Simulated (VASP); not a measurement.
# CeH2 (Fm-3m) in VASP: a series of runs

Runs on CeH2. Level: LDA. Tasks: single point.

Program: VASP 6.6.1. These are calculated values, not measurements. Logs are shortened: lines on timing, memory, paths and dates and some standing lists are left out, and cuts for length are marked.

### Step 1. The cell of the first run

It takes space group Fm-3m (No. 225, cubic). Conventional cell: a = 5.514 Å, b = 5.514 Å, c = 5.514 Å, α = 90.00°, β = 90.00°, γ = 90.00°. Within 3.2 Å of Ce (site symmetry m-3m) lie 8 H at 2.39 Å. Within 3.2 Å of H (site symmetry -43m) lie 4 Ce at 2.39 Å and 6 H at 2.76 Å.

### Step 2. Single point, LDA, collinear spin, ferromagnetic start

INCAR

```
SYSTEM = CeH2
ALGO = Normal
EDIFF = 1E-6
ENCUT = 520
ISIF = 2
ISMEAR = 0
ISPIN = 2
LASPH = .True.
LCHARG = .False.
LMAXMIX = 6
LORBIT = 11
LREAL = .False.
LWAVE = .False.
MAGMOM = 1.3 0 0
NBANDS = 18
NELM = 150
PREC = Accurate
SIGMA = 0.1
```

KPOINTS

```
k-points
0
Gamma
  9 9 9
  0 0 0
```

POSCAR

```
CeH2
1.0
    0.0000000000      2.7572250991      2.7572250991
    2.7572250991      0.0000000000      2.7572250991
    2.7572250991      2.7572250991      0.0000000000
Ce H
1 2
Direct
    0.0000000000      0.0000000000      0.0000000000
    0.2500000000      0.2500000000      0.2500000000
    0.7500000000      0.7500000000      0.7500000000
```

Potentials or basis: VASP PAW LDA potentials, release 64 (Ce, H).

Command:

```
$ cat potpaw_LDA.64/Ce/POTCAR potpaw_LDA.64/H/POTCAR > POTCAR
$ mpirun -np 1 vasp_std > vasp.out
```

OUTCAR:

```text
SYSTEM = CeH2
   EDIFF = 1E-6
   ENCUT = 520
   ISIF = 2
   ISMEAR = 0
   ISPIN = 2
   LASPH = .True.
   LORBIT = 11
   LREAL = .False.
   NELM = 150
   PREC = Accurate

 ion  position               nearest neighbor table
   1  0.000  0.000  0.000-
   2  0.250  0.250  0.250-
   3  0.750  0.750  0.750-

  LATTYP: Found a face centered cubic cell.
 ALAT       =     5.5144501982

  Lattice vectors:

 A1 = (   0.0000000000,   2.7572250991,   2.7572250991)
 A2 = (   2.7572250991,   0.0000000000,   2.7572250991)
 A3 = (   2.7572250991,   2.7572250991,   0.0000000000)

Analysis of symmetry for initial positions (statically):
=====================================================================
 Subroutine PRICEL returns:
 Original cell was already a primitive cell.

 Routine SETGRP: Setting up the symmetry group for a
 face centered cubic supercell.

 Subroutine GETGRP returns: Found 48 space group operations
 (whereof 48 operations were pure point group operations)
 out of a pool of 48 trial point group operations.

The static configuration has the point symmetry O_h .

Analysis of symmetry for dynamics (positions and initial velocities):
=====================================================================
 Subroutine PRICEL returns:
 Original cell was already a primitive cell.

 Routine SETGRP: Setting up the symmetry group for a
 face centered cubic supercell.

 Subroutine GETGRP returns: Found 48 space group operations
 (whereof 48 operations were pure point group operations)
 out of a pool of 48 trial point group operations.

The dynamic configuration has the point symmetry O_h .

Analysis of structural, dynamic, and magnetic symmetry:
=====================================================================
 Subroutine PRICEL returns:
 Original cell was already a primitive cell.

 Routine SETGRP: Setting up the symmetry group for a
 face centered cubic supercell.

 Subroutine GETGRP returns: Found 48 space group operations
 (whereof 48 operations were pure point group operations)
 out of a pool of 48 trial point group operations.

The overall configuration has the point symmetry O_h .

 Subroutine INISYM returns: Found 48 space group operations
 (whereof 48 operations are pure point group operations),
 and found     1 'primitive' translations

----------------------------------------------------------------------------------------

                                     Primitive cell

  volume of cell :      41.9225

  direct lattice vectors                    reciprocal lattice vectors
     0.000000000  2.757225099  2.757225099    -0.181341741  0.181341741  0.181341741
     2.757225099  0.000000000  2.757225099     0.181341741 -0.181341741  0.181341741
     2.757225099  2.757225099  0.000000000     0.181341741  0.181341741 -0.181341741

  length of vectors
     3.899305130  3.899305130  3.899305130     0.314093109  0.314093109  0.314093109

  position of ions in fractional coordinates (direct lattice)
     0.000000000  0.000000000  0.000000000
     0.250000000  0.250000000  0.250000000
     0.750000000  0.750000000  0.750000000

  ion indices of the primitive-cell ions
   primitive index   ion index
                 1           1
                 2           2
                 3           3

----------------------------------------------------------------------------------------

 KPOINTS: k-points

Automatic generation of k-mesh.
 Grid dimensions read from file:
 generate k-points for:    9    9    9

 Generating k-lattice:

  Cartesian coordinates                     Fractional coordinates (reciprocal lattice)
    -0.020149082  0.020149082  0.020149082     0.111111111  0.000000000  0.000000000
     0.020149082 -0.020149082  0.020149082     0.000000000  0.111111111  0.000000000
     0.020149082  0.020149082 -0.020149082     0.000000000  0.000000000  0.111111111

  Length of vectors
     0.034899234  0.034899234  0.034899234

  Shift w.r.t. Gamma in fractional coordinates (k-lattice)
     0.000000000  0.000000000  0.000000000

 Subroutine IBZKPT returns following result:
 ===========================================

 Found     35 irreducible k-points:

 Following reciprocal coordinates:
            Coordinates               Weight
  0.000000  0.000000  0.000000      1.000000
  0.111111  0.000000  0.000000      8.000000
  0.222222  0.000000  0.000000      8.000000
  0.333333  0.000000  0.000000      8.000000
  0.444444  0.000000  0.000000      8.000000
  0.111111  0.111111  0.000000      6.000000
[... 16 lines left out ...]
 -0.333333  0.333333  0.000000     12.000000
  0.444444  0.444444  0.000000      6.000000
 [... further k-points ...]
   k-points           NKPTS =     35   k-points in BZ     NKDIM =     35   number of bands    NBANDS=     18
   number of dos      NEDOS =    301   number of ions     NIONS =      3
   total plane-waves  NPLWV =  27000
   dimension x,y,z NGX =    30 NGY =   30 NGZ =   30
   dimension x,y,z NGXF=    60 NGYF=   60 NGZF=   60
   ions per type =               1   2
   NGX,Y,Z   is equivalent  to a cutoff of  12.79, 12.79, 12.79 a.u.
   NGXF,Y,Z  is equivalent  to a cutoff of  25.58, 25.58, 25.58 a.u.
 SYSTEM =  CeH2
   PREC   = accura    normal or accurate (medium, high low for compatibility)
   ISTART =      0    job   : 0-new  1-cont  2-samecut
   ICHARG =      2    charge: 1-file 2-atom 10-const
   ISPIN  =      2    spin polarized calculation?
   LNONCOLLINEAR =      F non collinear calculations
   LSORBIT =      F    spin-orbit coupling
   LASPH  =      T    aspherical Exc in radial PAW
   ENCUT  =  520.0 eV  38.22 Ry    6.18 a.u.   7.25  7.25  7.25*2*pi/ulx,y,z
   NELM   =    150;   NELMIN=  2; NELMDL= -5     # of ELM steps
   EDIFF  = 0.1E-05   stopping-criterion for ELM
   LREAL  =      F    real-space projection
   EDIFFG = 0.1E-04   stopping-criterion for IOM
   NSW    =      0    number of steps for IOM
   IBRION =     -1    ionic relax: 0-MD 1-quasi-New 2-CG
   NFREE  =      0    steps in history (QN), initial steepest desc. (CG)
   ISIF   =      2    stress and relaxation
   ISYM   =      2    0-nonsym 1-usesym 2-fastsym
   POTIM  = 0.5000    time-step for ionic-motion
   TEBEG  =    0.0;   TEEND  =   0.0 temperature during run
   PSTRESS=    0.0 pullay stress
   NELECT =      14.0000    total number of electrons
   NUPDOWN=      -1.0000    fix difference up-down
   EMIN   =  10.00;   EMAX   =-10.00  energy-range for DOS
   EFERMI =   0.00;   METHOD = LEGACY
   ISMEAR =     0;   SIGMA  =   0.10  broadening in eV -4-tet -1-fermi 0-gaus
   EFERMI_NEDOS =   21; number of points for ismear=-14 and -15
   IALGO  =     38    algorithm
   IMIX   =      4    mixing-type and parameters
     AMIX     =   0.40;   BMIX     =  1.00
     AMIX_MAG =   1.60;   BMIX_MAG =  1.00
  volume/ion in A,a.u.               =      13.97        94.30
  Fermi-wavevector in a.u.,A,eV,Ry     =   1.135800  2.146351 17.552089  1.290042
  Thomas-Fermi vector in A             =   2.272505
   LORBIT       =     11    0 simple, 1 ext, 2 COOP (PROOUT), +10 PAW based schemes
   GGA     = CA    functional components
   LHFCALC =     F    Hartree Fock is set to
   AEXX    =    0.0000 exact exchange contribution
   IVDW    =     0    specifies the selected vdW correction
   LEPSILON=     F    determine dielectric tensor
   LRPA    =     F    only Hartree local field effects (RPA)
 spin polarized calculation
 Gauss-broadening in eV      SIGMA  =   0.10
  energy-cutoff  :      520.00
  volume of cell :       41.92
 maximum number of plane-waves:      1147
 NGX is ok and might be reduce to    30

 number of electron      14.0000000 magnetization       0.8191822

 Free energy of the ion-electron system (eV)
  ---------------------------------------------------
  ext. energy  EPLUGINS =         0.00000000
  ---------------------------------------------------
  free energy    TOTEN  =       -15.26380099 eV

  energy without entropy =      -15.21409447  energy(sigma->0) =      -15.23894773

 E-fermi :   5.3814     XC(G=0): -10.1584

 val. band max:        5.3791313463   @ k =  -0.4444   0.2222   0.0000
 cond. band min:       5.3861962103   @ k =   0.4444   0.2222   0.1111
 fundamental gap:      0.0070648640
 Fermi energy:         5.3813616358

 spin component 1

 k-point     1 :       0.0000    0.0000    0.0000
  band No.  band energies     occupation
      1     -29.2522      1.00000
      2     -11.6296      1.00000
      3     -11.6296      1.00000
      4     -11.6296      1.00000
      5      -1.1440      1.00000
      6       2.9159      1.00000
[... 10 lines left out ...]
     17       8.8282      0.00000
     18       8.8282      0.00000
[... 463 lines left out ...]
 k-point    24 :       0.4444    0.4444    0.0000
  band No.  band energies     occupation
      1     -29.1167      1.00000
      2     -12.5814      1.00000
      3     -11.9356      1.00000
      4     -11.9356      1.00000
      5       0.5464      1.00000
      6       2.6240      1.00000
[... 10 lines left out ...]
     17      10.4366      0.00000
     18      13.2423      0.00000

 [... further k-points ...]

 spin component 2

 k-point     1 :       0.0000    0.0000    0.0000
  band No.  band energies     occupation
      1     -28.9274      1.00000
      2     -11.3631      1.00000
      3     -11.3631      1.00000
      4     -11.3631      1.00000
      5      -1.0780      1.00000
      6       3.0110      1.00000
[... 10 lines left out ...]
     17       8.9917      0.00000
     18       8.9917      0.00000
[... 463 lines left out ...]
 k-point    24 :       0.4444    0.4444    0.0000
  band No.  band energies     occupation
      1     -28.7879      1.00000
      2     -12.3417      1.00000
      3     -11.6761      1.00000
      4     -11.6761      1.00000
      5       0.5903      1.00000
      6       2.7068      1.00000
[... 10 lines left out ...]
     17      10.6201      0.00000
     18      13.3854      0.00000

 [... further k-points ...]

------------------------ aborting loop because EDIFF is reached ----------------------------------------

  FORCE on cell =-STRESS in cart. coord.  units (eV):
  Direction    XX          YY          ZZ          XY          YZ          ZX
  --------------------------------------------------------------------------------------
  -------------------------------------------------------------------------------------
  Total       -1.4298937     -1.4298937     -1.4298937      0.0000000      0.0000000     -0.0000000
  in kB      -54.6471678    -54.6471678    -54.6471678      0.0000000      0.0000000     -0.0000000
  external PRESSURE =     -54.6471678 kB  Pullay stress =       0.0000000 kB

 VOLUME and BASIS-vectors are now :
 -----------------------------------------------------------------------------
  energy-cutoff  :      520.00
  volume of cell :       41.92
      direct lattice vectors                 reciprocal lattice vectors
     0.000000000  2.757225099  2.757225099    -0.181341741  0.181341741  0.181341741
     2.757225099  0.000000000  2.757225099     0.181341741 -0.181341741  0.181341741
     2.757225099  2.757225099  0.000000000     0.181341741  0.181341741 -0.181341741

 POSITION                                       TOTAL-FORCE (eV/Angst)
 -----------------------------------------------------------------------------------
      0.00000      0.00000      0.00000         0.000000     -0.000000      0.000000
      1.37861      1.37861      1.37861         0.000000      0.000000     -0.000000
      4.13584      4.13584      4.13584        -0.000000     -0.000000      0.000000
 -----------------------------------------------------------------------------------
    total drift:                                0.000000     -0.000000     -0.000000

  FREE ENERGIE OF THE ION-ELECTRON SYSTEM (eV)
  ---------------------------------------------------
  free  energy   TOTEN  =       -15.2638009900 eV

  energy  without entropy=      -15.2140944651  energy(sigma->0) =      -15.23894773

 total charge

# of ion       s       p       d       f       tot
--------------------------------------------------
    1        2.042   5.717   0.757   1.050   9.566
    2        0.526   0.005   0.000   0.000   0.531
    3        0.526   0.005   0.000   0.000   0.531
--------------------------------------------------
tot          3.094   5.728   0.757   1.050  10.629

 magnetization (x)

# of ion       s       p       d       f       tot
--------------------------------------------------
    1        0.000   0.001   0.016   0.729   0.747
    2       -0.004   0.000   0.000   0.000  -0.003
    3       -0.004   0.000   0.000   0.000  -0.003
--------------------------------------------------
tot         -0.007   0.002   0.016   0.729   0.741
```

Wall time 39 s (1 thread of Intel Xeon 8481C, shared host); peak memory 0.2 GiB.

What came out:

```yaml
Free_energy: -15.2638 eV
Pressure: -5.5 GPa
Net_moment: 0.82 μB per cell
Site_moments: Ce +0.75; H -0.00 μB
Valence_electrons_inside_the_program's_atomic_spheres: Ce 9.57; H 0.53
```

Caveat: the magnetic or orbital state may not be the lowest; the cell stands under tension; spin-orbit coupling is left out, which moves the levels of the heavy elements; semilocal functionals describe open f shells poorly, which spoils levels, moments and volumes.

### Step 3. Single point, LDA, collinear spin, ferromagnetic start

This run uses another cell than the first one, of 14.56 Å³/atom.

INCAR

```
ALGO = Normal ; EDIFF = 1E-7
ENCUT = 520 ; GGA = CA
ISIF = 2 ; ISMEAR = 0
ISPIN = 2 ; LASPH = True
LCHARG = False ; LMAXMIX = 6
LORBIT = 11 ; LREAL = False
LWAVE = False ; MAGMOM = 1.3 0 0
NBANDS = 18 ; NELM = 150
PREC = Accurate ; SIGMA = 0.1
```

KPOINTS

```
k-points
0
Gamma
  9 9 9
```

POSCAR

```
CeH2
1.0
    0.0000000000      2.7950000000      2.7950000000
    2.7950000000      0.0000000000      2.7950000000
    2.7950000000      2.7950000000      0.0000000000
Ce H
1 2
Direct
    0.0000000000      0.0000000000      0.0000000000
    0.2500000000      0.2500000000      0.2500000000
    0.7500000000      0.7500000000      0.7500000000
```

Potentials or basis: VASP PAW LDA potentials, release 64 (Ce, H).

Command:

```
$ cat potpaw_LDA.64/Ce/POTCAR potpaw_LDA.64/H/POTCAR > POTCAR
$ mpirun -np 1 vasp_std > vasp.out
```

It took 66 s on 1 thread of Intel Xeon 8481C, shared host; peak memory 0.21 GiB.

The run converged. Its results:

```yaml
Free_energy: -15.1958 eV
Pressure: -7.4 GPa
Net_moment: 0.91 μB per cell
Site_moments: Ce +0.82; H -0.00 μB
Valence_electrons_inside_the_program's_atomic_spheres: Ce 9.54; H 0.52
```

Levels at points of the mesh, in eV from the Fermi level:
Spin up:
| k point | band 3 | band 4 | band 5 | band 6 | band 7 | band 8 | band 9 | band 10 | band 11 | band 12 |
| --- | --- | --- | --- | --- | --- | --- | --- | --- | --- | --- |
| (0.00, 0.00, 0.00) | -17.11 | -17.11 | -6.45 | -2.39 | 0.09 | 0.09 | 0.09 | 0.32 | 0.32 | 0.32 |
Spin down:
```csv
k point,band 4,band 5,band 6,band 7,band 8,band 9
"(0.00, 0.00, 0.00)",-16.82,-6.38,-2.29,0.55,0.55,0.55
```

Caveat: the magnetic or orbital state may not be the lowest; the cell stands under tension; spin-orbit coupling is left out, which moves the levels of the heavy elements; semilocal functionals describe open f shells poorly, which spoils levels, moments and volumes. The state reached can hang on the start; a lower one may exist.

(Continued in part 2 of 2.)
